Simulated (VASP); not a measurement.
Wanted: the native input for a VASP 6.6.1 run.

* Task: single point
* Functional: PBE
* Potentials or basis: VASP PAW PBE potentials, release 64 (Ga_d, O)
* Cutoff: 520 eV
* k mesh: 6 × 6 × 6
* Occupations: fermi-dirac, width 0.02 eV
* Spin: no spin polarisation
* Dipole correction: no
* Further INCAR settings: ALGO = Normal; EDIFF = 1e-06; NBANDS = 55

The structure of Ga2O3 lies in POSCAR:

```
Ga2O3
1.0
    2.4922617652      1.4389080010      4.4806389205
   -2.4922617652      1.4389080010      4.4806389205
    0.0000000000     -2.8778160020      4.4806389205
Ga O
4 6
Direct
    0.8554263236      0.8554263236      0.8554263236
    0.6445736764      0.6445736764      0.6445736764
    0.1445736764      0.1445736764      0.1445736764
    0.3554263236      0.3554263236      0.3554263236
    0.7500000000      0.4463665335      0.0536334665
    0.4463665335      0.0536334665      0.7500000000
    0.0536334665      0.7500000000      0.4463665335
    0.2500000000      0.5536334665      0.9463665335
    0.9463665335      0.2500000000      0.5536334665
    0.5536334665      0.9463665335      0.2500000000
```

The input as run:

INCAR

```
SYSTEM = Ga2O3
PREC = Accurate
ENCUT = 520
EDIFF = 1E-6
ISMEAR = -1
SIGMA = 0.02
LREAL = .FALSE.
LASPH = .TRUE.
NELM = 60
ALGO = Normal
ISIF = 2
LWAVE = .FALSE.
LCHARG = .TRUE.
GGA = PE
LELF = .TRUE.
LVHAR = .TRUE.
NBANDS = 55
```

KPOINTS

```
Automatic mesh
0
G
  6 6 6
  0 0 0
```

Potentials or basis: VASP PAW PBE potentials, release 64 (Ga_d, O).

Command:

```console
$ cat potpaw_PBE.64/Ga_d/POTCAR potpaw_PBE.64/O/POTCAR > POTCAR
$ mpirun -np 1 vasp_std > vasp.out
```

It gave:

* Pressure: 10.5 GPa
* Largest force: 0.069 eV/Å
* Band gap on the k mesh: 2.85 eV (least direct gap 3.10 eV)

Caveat: the cell stands under pressure.

Run time: 2.6 min on 1 thread of Intel(R) Xeon(R) 6975P-C (Granite Rapids) (shared host), peak memory 0.31 GiB.
